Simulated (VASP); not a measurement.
# Tl2Se (P6/mmm) in VASP: relaxation of cell and atoms with PBE

Aim: the relaxation of cell and atoms of Tl2Se with PBE.

All numbers are computed with VASP 6.6.1; they aren't measurements. Logs are shortened: lines on timing, memory, paths and dates and some standing lists are left out, and cuts for length are marked.

### 1 The cell of the first run

Symmetry: P6/mmm, No. 191, hexagonal system. The conventional cell has a = 3.605 Å, b = 3.605 Å, c = 8.194 Å, α = 90.00°, β = 90.00°, γ = 120.00°. Tl (site symmetry 6mm) has 1 Se at 2.42 Å within 3.2 Å. Se (site symmetry 6/mmm) has 2 Tl at 2.42 Å within 3.2 Å.

The cell was generated, and may not be a known phase.

### 2 Relaxation of cell and atoms, PBE

INCAR

```
SYSTEM = Tl2Se
PREC     = Accurate       ! precision mode
ENCUT    = 500            ! plane-wave cutoff, eV
EDIFF    = 1E-7           ! SCF threshold, eV
ISMEAR   = 0              ! smearing method
SIGMA    = 0.15           ! smearing width, eV
LREAL    = .False.        ! projectors in reciprocal space
LASPH    = .True.         ! aspherical terms in the spheres
NELM     = 120            ! most SCF steps
ALGO     = Normal         ! electronic algorithm
ISIF     = 3              ! what is computed and relaxed
LWAVE    = .False.        ! write WAVECAR
LCHARG   = .False.        ! write CHGCAR
GGA      = PE             ! functional
IBRION   = 2              ! ionic algorithm
NSW      = 36             ! ionic steps
EDIFFG   = -0.08          ! ionic threshold
GGA_COMPAT= .False.      
NELMIN   = 4
```

KPOINTS

```
Automatic mesh
0
Gamma
  5 5 2
  0 0 0
```

POSCAR

```
Tl2Se
1.0
    3.6045541000      0.0000000000      0.0000000000
   -1.8022770500      3.1216354200      0.0000000000
    0.0000000000      0.0000000000      8.1940431200
Tl Se
2 1
Direct
    0.0000000000      0.0000000000      0.7047766800
    0.0000000000      0.0000000000      0.2952233200
    0.0000000000      0.0000000000      0.0000000000
```

Potentials or basis: VASP PAW PBE potentials, release 64 (Tl_d, Se).

Run with:

```bash
cat potpaw_PBE.64/Tl_d/POTCAR potpaw_PBE.64/Se/POTCAR > POTCAR
mpirun -np 1 vasp_std > vasp.out
```

OUTCAR:

```text
SYSTEM = Tl2Se
   PREC = Accurate
   ENCUT = 500
   EDIFF = 1E-7
   ISMEAR = 0
   LREAL = .False.
   LASPH = .True.
   NELM = 120
   ISIF = 3
   GGA = PE
   IBRION = 2
   NSW = 36
   EDIFFG = -0.08
   NELMIN = 4

 ion  position               nearest neighbor table
   1  0.000  0.000  0.705-   3 2.42   2 3.36
   2  0.000  0.000  0.295-   3 2.42   1 3.36
   3  0.000  0.000  0.000-   1 2.42   2 2.42

  LATTYP: Found a hexagonal cell.
 ALAT       =     3.6045541000
 C/A-ratio  =     2.2732473678

  Lattice vectors:

 A1 = (   3.6045541000,   0.0000000000,   0.0000000000)
 A2 = (  -1.8022770500,   3.1216354200,   0.0000000000)
 A3 = (   0.0000000000,   0.0000000000,   8.1940431200)

Analysis of symmetry for initial positions (statically):
=====================================================================
 Subroutine PRICEL returns:
 Original cell was already a primitive cell.

 Routine SETGRP: Setting up the symmetry group for a
 hexagonal supercell.

 Subroutine GETGRP returns: Found 24 space group operations
 (whereof 24 operations were pure point group operations)
 out of a pool of 24 trial point group operations.

The static configuration has the point symmetry D_6h.

Analysis of symmetry for dynamics (positions and initial velocities):
=====================================================================
 Subroutine PRICEL returns:
 Original cell was already a primitive cell.

 Routine SETGRP: Setting up the symmetry group for a
 hexagonal supercell.

 Subroutine GETGRP returns: Found 24 space group operations
 (whereof 24 operations were pure point group operations)
 out of a pool of 24 trial point group operations.

The dynamic configuration has the point symmetry D_6h.

 Subroutine INISYM returns: Found 24 space group operations
 (whereof 24 operations are pure point group operations),
 and found     1 'primitive' translations

----------------------------------------------------------------------------------------

                                     Primitive cell

  volume of cell :      92.2002

  direct lattice vectors                    reciprocal lattice vectors
     3.604554100  0.000000000  0.000000000     0.277426825  0.160172452  0.000000000
    -1.802277050  3.121635420  0.000000000     0.000000000  0.320344904  0.000000000
     0.000000000  0.000000000  8.194043120     0.000000000  0.000000000  0.122039875

  length of vectors
     3.604554100  3.604554100  8.194043120     0.320344904  0.320344904  0.122039875

  position of ions in fractional coordinates (direct lattice)
     0.000000000  0.000000000  0.704776680
     0.000000000  0.000000000  0.295223320
     0.000000000  0.000000000  0.000000000

  ion indices of the primitive-cell ions
   primitive index   ion index
                 1           1
                 2           2
                 3           3

----------------------------------------------------------------------------------------

 KPOINTS: Automatic mesh

Automatic generation of k-mesh.
 Grid dimensions read from file:
 generate k-points for:    5    5    2

 Generating k-lattice:

  Cartesian coordinates                     Fractional coordinates (reciprocal lattice)
     0.055485365  0.032034490  0.000000000     0.200000000  0.000000000  0.000000000
     0.000000000  0.064068981  0.000000000     0.000000000  0.200000000  0.000000000
     0.000000000  0.000000000  0.061019938     0.000000000  0.000000000  0.500000000

  Length of vectors
     0.064068981  0.064068981  0.061019938

  Shift w.r.t. Gamma in fractional coordinates (k-lattice)
     0.000000000  0.000000000  0.000000000

 Subroutine IBZKPT returns following result:
 ===========================================

 Found     10 irreducible k-points:

 Following reciprocal coordinates:
            Coordinates               Weight
  0.000000  0.000000  0.000000      1.000000
  0.200000  0.000000  0.000000      6.000000
  0.400000  0.000000  0.000000      6.000000
  0.200000  0.200000  0.000000      6.000000
  0.400000  0.200000  0.000000      6.000000
  0.000000  0.000000  0.500000      1.000000
  0.200000  0.000000  0.500000      6.000000
  0.400000  0.000000  0.500000      6.000000
  0.200000  0.200000  0.500000      6.000000
  0.400000  0.200000  0.500000      6.000000
   k-points           NKPTS =     10   k-points in BZ     NKDIM =     10   number of bands    NBANDS=     20
   number of dos      NEDOS =    301   number of ions     NIONS =      3
   total plane-waves  NPLWV =  47040
   dimension x,y,z NGX =    28 NGY =   28 NGZ =   60
   dimension x,y,z NGXF=    56 NGYF=   56 NGZF=  120
   ions per type =               2   1
   NGX,Y,Z   is equivalent  to a cutoff of  12.91, 12.91, 12.17 a.u.
   NGXF,Y,Z  is equivalent  to a cutoff of  25.83, 25.83, 24.35 a.u.
 SYSTEM =  Tl2Se
   PREC   = accura    normal or accurate (medium, high low for compatibility)
   ISTART =      0    job   : 0-new  1-cont  2-samecut
   ICHARG =      2    charge: 1-file 2-atom 10-const
   ISPIN  =      1    spin polarized calculation?
   LNONCOLLINEAR =      F non collinear calculations
   LSORBIT =      F    spin-orbit coupling
   LASPH  =      T    aspherical Exc in radial PAW
   ENCUT  =  500.0 eV  36.75 Ry    6.06 a.u.   6.57  6.57 14.94*2*pi/ulx,y,z
   NELM   =    120;   NELMIN=  4; NELMDL= -5     # of ELM steps
   EDIFF  = 0.1E-06   stopping-criterion for ELM
   LREAL  =      F    real-space projection
   EDIFFG = -.8E-01   stopping-criterion for IOM
   NSW    =     36    number of steps for IOM
   IBRION =      2    ionic relax: 0-MD 1-quasi-New 2-CG
   NFREE  =      1    steps in history (QN), initial steepest desc. (CG)
   ISIF   =      3    stress and relaxation
   ISYM   =      2    0-nonsym 1-usesym 2-fastsym
   POTIM  = 0.5000    time-step for ionic-motion
   TEBEG  =    0.0;   TEEND  =   0.0 temperature during run
   PSTRESS=    0.0 pullay stress
   NELECT =      32.0000    total number of electrons
   NUPDOWN=      -1.0000    fix difference up-down
   EMIN   =  10.00;   EMAX   =-10.00  energy-range for DOS
   EFERMI =   0.00;   METHOD = LEGACY
   ISMEAR =     0;   SIGMA  =   0.15  broadening in eV -4-tet -1-fermi 0-gaus
   EFERMI_NEDOS =   21; number of points for ismear=-14 and -15
   IALGO  =     38    algorithm
   IMIX   =      4    mixing-type and parameters
     AMIX     =   0.40;   BMIX     =  1.00
     AMIX_MAG =   1.60;   BMIX_MAG =  1.00
  volume/ion in A,a.u.               =      30.73       207.40
  Fermi-wavevector in a.u.,A,eV,Ry     =   1.150485  2.174101 18.008875  1.323615
  Thomas-Fermi vector in A             =   2.287148
   LORBIT       =      0    0 simple, 1 ext, 2 COOP (PROOUT), +10 PAW based schemes
   GGA     = PE    functional components
   LHFCALC =     F    Hartree Fock is set to
   AEXX    =    0.0000 exact exchange contribution
   IVDW    =     0    specifies the selected vdW correction
   LEPSILON=     F    determine dielectric tensor
   LRPA    =     F    only Hartree local field effects (RPA)
 conjugate gradient relaxation of ions
 non-spin polarized calculation
 Gauss-broadening in eV      SIGMA  =   0.15
  energy-cutoff  :      500.00
  volume of cell :       92.20
 maximum number of plane-waves:      2406
 NGX is ok and might be reduce to    28

--------------------------------------- Ionic step        1  -------------------------------------------

 number of electron      32.0000003 magnetization

 Free energy of the ion-electron system (eV)
  ---------------------------------------------------
  ext. energy  EPLUGINS =         0.00000000
  ---------------------------------------------------
  free energy    TOTEN  =        -6.50607144 eV

  energy without entropy =       -6.46812148  energy(sigma->0) =       -6.48709646

------------------------ aborting loop because EDIFF is reached ----------------------------------------

  FORCE on cell =-STRESS in cart. coord.  units (eV):
  Direction    XX          YY          ZZ          XY          YZ          ZX
  --------------------------------------------------------------------------------------
  -------------------------------------------------------------------------------------
  Total        0.0437415      0.0437415     13.2249829      0.0000000     -0.0000000      0.0000000
  in kB        0.7601020      0.7601020    229.8125428      0.0000000     -0.0000000      0.0000000
  external PRESSURE =      77.1109156 kB  Pullay stress =       0.0000000 kB
[... 92 lines left out ...]
  FREE ENERGIE OF THE ION-ELECTRON SYSTEM (eV)
  ---------------------------------------------------
  free  energy   TOTEN  =        -7.3449902456 eV

  energy  without entropy=       -7.3016663828  energy(sigma->0) =       -7.32332831

 E-fermi :   4.4521     XC(G=0):  -9.4706

 val. band max:        4.3898381499   @ k =   0.4000   0.0000   0.0000
 cond. band min:       4.6387688734   @ k =   0.2000   0.0000   0.0000
 fundamental gap:      0.2489307236
 Fermi energy:         4.4520705822

 k-point     1 :       0.0000    0.0000    0.0000
  band No.  band energies     occupation
      1      -8.9097      2.00000
      2      -7.0580      2.00000
      3      -7.0516      2.00000
      4      -6.8938      2.00000
      5      -6.8938      2.00000
      6      -6.8847      2.00000
[... 12 lines left out ...]
     19      12.4433      0.00000
[... 191 lines left out ...]
      4      -6.8858      2.00000
      5      -6.7921      2.00000
      6      -6.7241      2.00000
[... 12 lines left out ...]
     19       7.0243      0.00000
     20       8.3050      0.00000

[... ionic steps 4 to 14 ...]

--------------------------------------- Ionic step       15  -------------------------------------------

 number of electron      32.0000003 magnetization

------------------------ aborting loop because EDIFF is reached ----------------------------------------

  FORCE on cell =-STRESS in cart. coord.  units (eV):
  Direction    XX          YY          ZZ          XY          YZ          ZX
  --------------------------------------------------------------------------------------
  -------------------------------------------------------------------------------------
  Total       -0.1841838     -0.1841838      0.4327747      0.0000000      0.0000000      0.0000000
  in kB       -3.3555262     -3.3555262      7.8844446      0.0000000      0.0000000      0.0000000
  external PRESSURE =       0.3911308 kB  Pullay stress =       0.0000000 kB
[... 59 lines left out ...]
  energy  without entropy=       -7.5337474095  energy(sigma->0) =       -7.54376619

--------------------------------------- Ionic step       17  -------------------------------------------

 number of electron      32.0000006 magnetization

 Free energy of the ion-electron system (eV)
  ---------------------------------------------------
  ext. energy  EPLUGINS =         0.00000000
  ---------------------------------------------------
  free energy    TOTEN  =        -7.55735287 eV

  energy without entropy =       -7.53667602  energy(sigma->0) =       -7.54701444

 E-fermi :   4.8191     XC(G=0):  -9.6781

 val. band max:        4.6605880153   @ k =   0.4000   0.2000   0.0000
 cond. band min:       4.8697873931   @ k =   0.2000   0.0000   0.0000
 fundamental gap:      0.2091993778
 Fermi energy:         4.8191256723

 k-point     1 :       0.0000    0.0000    0.0000
  band No.  band energies     occupation
      1      -8.6313      2.00000
      2      -6.8853      2.00000
      3      -6.7439      2.00000
      4      -6.6291      2.00000
      5      -6.6291      2.00000
      6      -6.6066      2.00000
[... 12 lines left out ...]
     19      12.9571      0.00000
[... 236 lines left out ...]
  FREE ENERGIE OF THE ION-ELECTRON SYSTEM (eV)
  ---------------------------------------------------
  free  energy   TOTEN  =        -7.5573528745 eV

  energy  without entropy=       -7.5366760153  energy(sigma->0) =       -7.54701444

 reached required accuracy - stopping structural energy minimisation
```

Run time: 4.1 min. Hardware: 1 thread of Intel Xeon (Emerald Rapids), shared host; peak memory 0.22 GiB.

What came out:

```yaml
Free_energy: -7.5574 eV
Relaxed_volume: 28.94 Å³/atom
Relaxed_cell: a = 3.323 Å, b = 3.323 Å, c = 9.080 Å, α = 90.00°, β = 90.00°, γ = 120.00°
Space_group_after_relaxing_to_0.1_Å: P6/mmm (No. 191)
Energy_gained_by_relaxing: 350.4 meV/atom
Ionic_steps: 17
Pressure_after_relaxing: -0.1 GPa
Largest_force_after_relaxing: 0.046 eV/Å
Band_gap_on_the_k_mesh: zero (bands 16 and 17 overlap by 2.93 eV)
```

Forces in eV/Å, atoms in the order of the input:
```
Tl   0.000  0.000  0.046
Tl   0.000  0.000 -0.046
Se   0.000  0.000  0.000
```

The path:
```
step  energy change (eV)  largest force (eV/Å)  pressure (GPa)  volume (Å³)
   1              0.0000                2.4418            7.71        92.20
   2             -0.7548                0.1807           -3.42       111.97
   3             -0.8389                0.2099           -1.18       104.57
   4             -0.8460                0.1094           -1.82       106.25
   5             -0.8460                0.1255           -1.72       105.97
   6             -0.9303                0.1456           -1.54       101.04
   7             -0.9720                0.0753            0.92        86.86
   8             -1.0140                0.0873           -0.50        93.04
   9             -1.0144                0.0831           -0.38        92.42
  10             -1.0197                0.1901            0.10        90.84
  11             -1.0198                0.2047            0.16        90.64
  12             -1.0257                0.2039            0.13        90.15
  13             -1.0421                0.1763            0.04        88.67
  14             -1.0255                0.2347            0.16        85.74
  15             -1.0468                0.1353            0.04        87.94
  16             -1.0477                0.0551            0.04        87.24
  17             -1.0513                0.0461           -0.10        86.83
```

Final structure:
```
Tl Se
1.0
     3.32300    0.00000    0.00000
    -1.66150    2.87780    0.00000
     0.00000    0.00000    9.08011
Tl Se
2 1
Cartesian
  0.0000 0.0000 6.1432
  0.0000 0.0000 2.9370
  0.0000 0.0000 0.0000
```

Levels at points of the mesh, in eV from the Fermi level:
| k point | band 14 | band 15 | band 16 | band 17 | band 18 | band 19 |
| --- | --- | --- | --- | --- | --- | --- |
| (0.00, 0.00, 0.00) | -2.26 | -0.86 | 1.64 | 1.64 | 5.69 | 8.14 |
| (0.00, 0.00, 0.50) | -3.98 | 1.65 | 1.65 | 2.06 | 3.17 | 8.34 |

Caveat: the k points lie up to 0.44 Å⁻¹ apart in the final cell, too coarse for converged energies and pressures of a metal; spin-orbit coupling is left out, which moves the levels of the heavy elements; the relaxation stopped at a loose force limit of 0.08 eV/Å, so its end isn't a converged minimum.

The gap in the log of VASP goes by the Fermi energy; the results here count the filled bands.